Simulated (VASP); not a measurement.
A run of VASP 6.6.1:

The input INCAR:

```
ALGO = Normal
EDIFF = 1E-6
ENCUT = 600
GGA = CA
GGA_COMPAT = F
ISIF = 2
ISMEAR = 0
LASPH = T
LCHARG = F
LREAL = F
LWAVE = F
NBANDS = 28
NELM = 120
PREC = Accurate
SIGMA = 0.02
```

File KPOINTS:

```
k-points
0
Gamma
  6 6 6
```

The input POSCAR:

```
BaTiO3
1.0
    2.6733324958      1.5434492360      2.1827870576
   -2.6733324958      1.5434492360      2.1827870576
    0.0000000000     -3.0868984722      2.1827870575
Ba Ti O
1 1 3
Direct
    0.0037911329      0.0037911329      0.0037911329
    0.5036767427      0.5036767427      0.5036767427
    0.5039064165      0.5039064165      0.0039192914
    0.0039192914      0.5039064165      0.5039064165
    0.5039064165      0.0039192914      0.5039064165
```

Potentials or basis: VASP PAW LDA potentials, release 64 (Ba_sv, Ti_sv, O).

Run with:

```console
$ cat potpaw_LDA.64/Ba_sv/POTCAR potpaw_LDA.64/Ti_sv/POTCAR potpaw_LDA.64/O/POTCAR > POTCAR
$ mpirun -np 1 vasp_std > vasp.out
```

Hardware: 1 thread of Intel Xeon 8481C, on a shared host.

How long does it take, and how much memory?

Wall time 58 s on 1 thread of Intel Xeon 8481C (shared host), peak memory 0.19 GiB. Counts: scf iterations 16, k points 32.
